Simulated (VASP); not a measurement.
A run of VASP 6.6.1 is set up as follows.

POSCAR

```
Cl
1.0
   12.0000000000      0.0000000000      0.0000000000
    0.0000000000     12.3000000000      0.0000000000
    0.0000000000      0.0000000000     12.6000000000
Cl
2
Direct
    0.5000000000      0.5000000000      0.4209954979
    0.5000000000      0.5000000000      0.5790045021
```

File INCAR.step1:

```
ALGO = Normal
EDIFF = 1E-4
ENCUT = 520
GGA = PE
ISMEAR = -1
LASPH = T
LCHARG = F
LREAL = F
LWAVE = T
NBANDS = 14
NELM = 100
PREC = Accurate
SIGMA = 0.01
```

Contents of INCAR.step2:

```
ALGO = Normal
EDIFF = 1E-6
ENCUT = 520
ISIF = 2
ISMEAR = -1
ISTART = 1
LASPH = T
LCHARG = F
LMIXTAU = T
LREAL = F
LWAVE = F
METAGGA = R2SCAN
NBANDS = 14
NELM = 100
PREC = Accurate
SIGMA = 0.01
```

KPOINTS

```
k-points
0
Gamma
  1 1 1
```

Potentials or basis: VASP PAW PBE potentials, release 64 (Cl).

Launch:

```sh
$ cat potpaw_PBE.64/Cl/POTCAR > POTCAR
$ cp INCAR.step1 INCAR
$ mpirun -np 1 vasp_gam > vasp.out
$ cp INCAR.step2 INCAR
$ mpirun -np 1 vasp_gam > vasp.out
```

Task: Predict the largest force.

Result: 0.212 eV/Å.

Task: Estimate the gap between the frontier levels.

Result: 3.48 eV.

Forces in eV/Å, atoms in the order of the input:
```
Cl   0.000  0.000  0.212
Cl   0.000  0.000 -0.212
```

Caveat: the PAW data sets were made with another functional, which shifts forces and pressure a little.

Time and hardware: the r2SCAN single point behind this (2 atoms in its input) took 5.5 min (wall time) on one MPI rank of AMD EPYC 7R43 (Zen 3). The host was shared, so the time is rough.
